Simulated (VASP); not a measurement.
# Ni (P6_3/mmc) in VASP: further runs

Ni is run at these levels: RPBE; tasks: single point.

Everything below comes from runs of VASP 6.6.1. Logs are shortened: lines on timing, memory, paths and dates and some standing lists are left out, and cuts for length are marked.

## Step 1: The cell of the first run

It takes space group P6_3/mmc (No. 194, hexagonal). The conventional cell has a = 2.507 Å, b = 2.507 Å, c = 4.120 Å, α = 90.00°, β = 90.00°, γ = 120.00°. Ni (site symmetry -6m2) has 12 Ni at 2.51 to 2.52 Å within 3.3 Å.

## Step 2: Single point, RPBE

INCAR

```
PREC = Accurate
ENCUT = 520
EDIFF = 1E-6
ISMEAR = -1
SIGMA = 0.1
LREAL = False
LASPH = True
NELM = 100
ALGO = Normal
ISIF = 2
LWAVE = False
LCHARG = False
GGA = RP
NBANDS = 17
```

KPOINTS

```
regular mesh
0
Gamma
  14 14 8
```

POSCAR

```
Ni
1.0
    2.5066113297      0.0000000000      0.0000000000
   -1.2533056649      2.1707890889      0.0000000000
    0.0000000000      0.0000000000      4.1203743074
Ni
2
Direct
    0.3333333333      0.6666666667      0.2500000000
    0.6666666667      0.3333333333      0.7500000000
```

Potentials or basis: VASP PAW PBE potentials, release 64 (Ni).

Command:

```sh
$ cat potpaw_PBE.64/Ni/POTCAR > POTCAR
$ mpirun -np 1 vasp_std > vasp.out
```

OUTCAR:

```text
PREC = Accurate
   ENCUT = 520
   EDIFF = 1E-6
   ISMEAR = -1
   LREAL = False
   LASPH = True
   NELM = 100
   ISIF = 2
   GGA = RP

 ion  position               nearest neighbor table
   1  0.333  0.667  0.250-   2 2.52   2 2.52   2 2.52   2 2.52   2 2.52   2 2.52
   2  0.667  0.333  0.750-   1 2.52   1 2.52   1 2.52   1 2.52   1 2.52   1 2.52

  LATTYP: Found a hexagonal cell.
 ALAT       =     2.5066113297
 C/A-ratio  =     1.6438026345

  Lattice vectors:

 A1 = (   2.5066113297,   0.0000000000,   0.0000000000)
 A2 = (  -1.2533056649,   2.1707890889,   0.0000000000)
 A3 = (   0.0000000000,   0.0000000000,   4.1203743074)

Analysis of symmetry for initial positions (statically):
=====================================================================
 Subroutine PRICEL returns:
 Original cell was already a primitive cell.

 Routine SETGRP: Setting up the symmetry group for a
 hexagonal supercell.

 Subroutine GETGRP returns: Found 24 space group operations
 (whereof 12 operations were pure point group operations)
 out of a pool of 24 trial point group operations.

The static configuration has the point symmetry D_3d.
 The point group associated with its full space group is D_6h.

Analysis of symmetry for dynamics (positions and initial velocities):
=====================================================================
 Subroutine PRICEL returns:
 Original cell was already a primitive cell.

 Routine SETGRP: Setting up the symmetry group for a
 hexagonal supercell.

 Subroutine GETGRP returns: Found 24 space group operations
 (whereof 12 operations were pure point group operations)
 out of a pool of 24 trial point group operations.

The dynamic configuration has the point symmetry D_3d.
 The point group associated with its full space group is D_6h.

 Subroutine INISYM returns: Found 24 space group operations
 (whereof 12 operations are pure point group operations),
 and found     1 'primitive' translations

----------------------------------------------------------------------------------------

                                     Primitive cell

  volume of cell :      22.4203

  direct lattice vectors                    reciprocal lattice vectors
     2.506611330  0.000000000  0.000000000     0.398944977  0.230330990  0.000000000
    -1.253305665  2.170789089  0.000000000     0.000000000  0.460661980  0.000000000
     0.000000000  0.000000000  4.120374307     0.000000000  0.000000000  0.242696397

  length of vectors
     2.506611330  2.506611330  4.120374307     0.460661980  0.460661980  0.242696397

  position of ions in fractional coordinates (direct lattice)
     0.333333333  0.666666667  0.250000000
     0.666666667  0.333333333  0.750000000

  ion indices of the primitive-cell ions
   primitive index   ion index
                 1           1
                 2           2

----------------------------------------------------------------------------------------

 KPOINTS: regular mesh

Automatic generation of k-mesh.
 Grid dimensions read from file:
 generate k-points for:   14   14    8

 Generating k-lattice:

  Cartesian coordinates                     Fractional coordinates (reciprocal lattice)
     0.028496070  0.016452214  0.000000000     0.071428571  0.000000000  0.000000000
     0.000000000  0.032904427  0.000000000     0.000000000  0.071428571  0.000000000
     0.000000000  0.000000000  0.030337050     0.000000000  0.000000000  0.125000000

  Length of vectors
     0.032904427  0.032904427  0.030337050

  Shift w.r.t. Gamma in fractional coordinates (k-lattice)
     0.000000000  0.000000000  0.000000000

 Subroutine IBZKPT returns following result:
 ===========================================

 Found    120 irreducible k-points:

 Following reciprocal coordinates:
            Coordinates               Weight
  0.000000  0.000000  0.000000      1.000000
  0.071429 -0.000000  0.000000      6.000000
  0.142857 -0.000000  0.000000      6.000000
  0.214286  0.000000  0.000000      6.000000
  0.285714  0.000000  0.000000      6.000000
  0.357143  0.000000  0.000000      6.000000
[... 16 lines left out ...]
  0.285714  0.285714  0.000000      6.000000
  0.357143  0.285714  0.000000      6.000000
 [... further k-points ...]
   k-points           NKPTS =    120   k-points in BZ     NKDIM =    120   number of bands    NBANDS=     17
   number of dos      NEDOS =    301   number of ions     NIONS =      2
   total plane-waves  NPLWV =  12800
   dimension x,y,z NGX =    20 NGY =   20 NGZ =   32
   dimension x,y,z NGXF=    40 NGYF=   40 NGZF=   64
   ions per type =               2
   NGX,Y,Z   is equivalent  to a cutoff of  13.26, 13.26, 12.91 a.u.
   NGXF,Y,Z  is equivalent  to a cutoff of  26.53, 26.53, 25.82 a.u.
 SYSTEM =  unknown system
   PREC   = accura    normal or accurate (medium, high low for compatibility)
   ISTART =      0    job   : 0-new  1-cont  2-samecut
   ICHARG =      2    charge: 1-file 2-atom 10-const
   ISPIN  =      1    spin polarized calculation?
   LNONCOLLINEAR =      F non collinear calculations
   LSORBIT =      F    spin-orbit coupling
   LASPH  =      T    aspherical Exc in radial PAW
   ENCUT  =  520.0 eV  38.22 Ry    6.18 a.u.   4.66  4.66  7.66*2*pi/ulx,y,z
   NELM   =    100;   NELMIN=  2; NELMDL= -5     # of ELM steps
   EDIFF  = 0.1E-05   stopping-criterion for ELM
   LREAL  =      F    real-space projection
   EDIFFG = 0.1E-04   stopping-criterion for IOM
   NSW    =      0    number of steps for IOM
   IBRION =     -1    ionic relax: 0-MD 1-quasi-New 2-CG
   NFREE  =      0    steps in history (QN), initial steepest desc. (CG)
   ISIF   =      2    stress and relaxation
   ISYM   =      2    0-nonsym 1-usesym 2-fastsym
   POTIM  = 0.5000    time-step for ionic-motion
   TEBEG  =    0.0;   TEEND  =   0.0 temperature during run
   PSTRESS=    0.0 pullay stress
   NELECT =      20.0000    total number of electrons
   NUPDOWN=      -1.0000    fix difference up-down
   EMIN   =  10.00;   EMAX   =-10.00  energy-range for DOS
   EFERMI =   0.00;   METHOD = LEGACY
   ISMEAR =    -1;   SIGMA  =   0.10  broadening in eV -4-tet -1-fermi 0-gaus
   EFERMI_NEDOS =   21; number of points for ismear=-14 and -15
   IALGO  =     38    algorithm
   IMIX   =      4    mixing-type and parameters
     AMIX     =   0.40;   BMIX     =  1.00
     AMIX_MAG =   1.60;   BMIX_MAG =  1.00
  volume/ion in A,a.u.               =      11.21        75.65
  Fermi-wavevector in a.u.,A,eV,Ry     =   1.575933  2.978081 33.790948  2.483565
  Thomas-Fermi vector in A             =   2.676842
   LORBIT       =      0    0 simple, 1 ext, 2 COOP (PROOUT), +10 PAW based schemes
   GGA     = RP    functional components
   LHFCALC =     F    Hartree Fock is set to
   AEXX    =    0.0000 exact exchange contribution
   IVDW    =     0    specifies the selected vdW correction
   LEPSILON=     F    determine dielectric tensor
   LRPA    =     F    only Hartree local field effects (RPA)
 non-spin polarized calculation
  energy-cutoff  :      520.00
  volume of cell :       22.42
 maximum number of plane-waves:       622
 NGX is ok and might be reduce to    20
   NGX =  9   NGY =  9   NGZ = 15

 number of electron      20.0000012 magnetization

 Free energy of the ion-electron system (eV)
  ---------------------------------------------------
  ext. energy  EPLUGINS =         0.00000000
  ---------------------------------------------------
  free energy    TOTEN  =        -9.84717737 eV

  energy without entropy =       -9.65381428  energy(sigma->0) =       -9.75049582

 E-fermi :   8.9584     XC(G=0): -12.9520

 val. band max:        8.9579663837   @ k =   0.4286   0.0000   0.0000
 cond. band min:       8.9611547118   @ k =   0.5000  -0.0000   0.0000
 fundamental gap:      0.0031883281
 Fermi energy:         8.9584455173

 k-point     1 :       0.0000    0.0000    0.0000
  band No.  band energies     occupation
      1       0.2928      2.00000
      2       4.6743      2.00000
      3       7.1430      2.00000
      4       7.2255      2.00000
      5       7.2255      2.00000
      6       7.4856      2.00000
[... 9 lines left out ...]
     16      33.2233      0.00000
     17      34.0927      0.00000

 k-point     2 :       0.0714   -0.0000    0.0000
  band No.  band energies     occupation
      1       0.4672      2.00000
      2       4.7840      2.00000
      3       7.0274      2.00000
      4       7.3001      2.00000
      5       7.3184      2.00000
      6       7.4474      2.00000
[... 9 lines left out ...]
     16      31.6405      0.00000
     17      34.1976      0.00000

 k-point     3 :       0.1429   -0.0000    0.0000
  band No.  band energies     occupation
      1       0.9801      2.00000
      2       5.0776      2.00000
      3       6.8301      2.00000
      4       7.0778      2.00000
      5       7.3059      2.00000
      6       7.5144      2.00000
[... 9 lines left out ...]
     16      30.7786      0.00000
     17      33.2497      0.00000

 k-point     4 :       0.2143    0.0000    0.0000
  band No.  band energies     occupation
      1       1.7963      2.00000
      2       5.4244      2.00000
      3       6.4886      2.00000
      4       6.6369      2.00000
      5       7.1813      2.00000
      6       7.5631      2.00000
[... 9 lines left out ...]
     16      29.8105      0.00000
     17      30.2285      0.00000
[... 343 lines left out ...]
      1       5.5149      2.00000
      2       5.6605      2.00000
      3       5.7255      2.00000
      4       6.3191      2.00000
      5       6.9534      2.00000
      6       7.1292      2.00000
[... 9 lines left out ...]
     16      22.3650      0.00000
     17      23.4085      0.00000

 k-point    23 :       0.2857    0.2857    0.0000
  band No.  band energies     occupation
      1       5.6317      2.00000
      2       5.7026      2.00000
      3       5.9735      2.00000
      4       6.0247      2.00000
      5       6.9000      2.00000
      6       7.1235      2.00000
[... 9 lines left out ...]
     16      23.5113      0.00000
     17      24.4909      0.00000

 k-point    24 :       0.3571    0.2857    0.0000
  band No.  band energies     occupation
      1       5.7064      2.00000
      2       5.7855      2.00000
      3       5.9008      2.00000
      4       6.1397      2.00000
      5       6.9355      2.00000
      6       7.0138      2.00000
[... 9 lines left out ...]
     16      22.1044      0.00000
     17      23.5930      0.00000

 [... further k-points ...]
[... 5 lines left out ...]
  --------------------------------------------------------------------------------------
  -------------------------------------------------------------------------------------
  Total        0.0455965      0.0455965      0.0357401     -0.0000000      0.0000000      0.0000000
  in kB        3.2583739      3.2583739      2.5540259     -0.0000000      0.0000000      0.0000000
  external PRESSURE =       3.0235912 kB  Pullay stress =       0.0000000 kB

 VOLUME and BASIS-vectors are now :
 -----------------------------------------------------------------------------
  energy-cutoff  :      520.00
  volume of cell :       22.42
      direct lattice vectors                 reciprocal lattice vectors
     2.506611330  0.000000000  0.000000000     0.398944977  0.230330990  0.000000000
    -1.253305665  2.170789089  0.000000000     0.000000000  0.460661980  0.000000000
     0.000000000  0.000000000  4.120374307     0.000000000  0.000000000  0.242696397

 POSITION                                       TOTAL-FORCE (eV/Angst)
 -----------------------------------------------------------------------------------
     -0.00000      1.44719      1.03009        -0.000000      0.000000      0.000000
      1.25331      0.72360      3.09028         0.000000     -0.000000      0.000000
 -----------------------------------------------------------------------------------
    total drift:                               -0.000000      0.000000     -0.000000

  FREE ENERGIE OF THE ION-ELECTRON SYSTEM (eV)
  ---------------------------------------------------
  free  energy   TOTEN  =        -9.8471773683 eV

  energy  without entropy=       -9.6538142794  energy(sigma->0) =       -9.75049582
```

It took 18 s on 1 thread of AMD EPYC 9R45 (Zen 5), shared host; peak memory 0.13 GiB.

What came out:

```
Free energy            : -9.8472 eV
Pressure               : 0.3 GPa
Band gap on the k mesh : zero (band 10 reaches 9.03 eV, above the bottom of band 11 at 8.52 eV)
```

Caveat: the PAW data sets were made with another functional, which shifts forces and pressure a little; the run has no spin polarisation. Spin polarisation is off, so any magnetic state and its effect on volume and gap are missing.

## Step 3: Single point, RPBE (volume scaled by 0.88)

INCAR

```
SYSTEM = Ni
PREC = Accurate
ENCUT = 520
EDIFF = 1E-6
ISMEAR = -1
SIGMA = 0.1
LREAL = .False.
LASPH = .True.
NELM = 80
ALGO = Normal
ISIF = 2
LWAVE = .False.
LCHARG = .True.
GGA = RP
LELF = .True.
LVHAR = .True.
NBANDS = 17
```

KPOINTS

```
Automatic mesh
0
Gamma
  16 16 9
  0 0 0
```

POSCAR

```
Ni
1.0
    2.4020454598      0.0000000000      0.0000000000
   -1.2010227299      2.0802323892      0.0000000000
    0.0000000000      0.0000000000      3.9484886550
Ni
2
Direct
    0.3333333333      0.6666666667      0.2500000000
    0.6666666667      0.3333333333      0.7500000000
```

Potentials or basis: VASP PAW PBE potentials, release 64 (Ni).

Command:

```sh
$ cat potpaw_PBE.64/Ni/POTCAR > POTCAR
$ mpirun -np 1 vasp_std > vasp.out
```

It took 18 s on 1 thread of AMD EPYC 9R45 (Zen 5), shared host; peak memory 0.13 GiB.

The run converged. Its results:

| Quantity | Value |
| --- | --- |
| Free energy | -9.6122 eV |
| Pressure | 31.5 GPa |
| Band gap on the k mesh | zero (band 10 reaches 10.96 eV, above the bottom of band 11 at 10.39 eV) |

Levels at points of the mesh, in eV from the Fermi level:
```tsv
k point	band 8	band 9	band 10	band 11	band 12	band 13
(0.00, 0.00, 0.00)	-1.29	-1.29	-0.45	-0.19	-0.19	6.69
(0.50, 0.00, 0.00)	-0.04	0.02	0.11	1.70	3.77	10.19
```

Caveat: the PAW data sets were made with another functional, which shifts forces and pressure a little; the run has no spin polarisation.

[end of part 1 of 3]
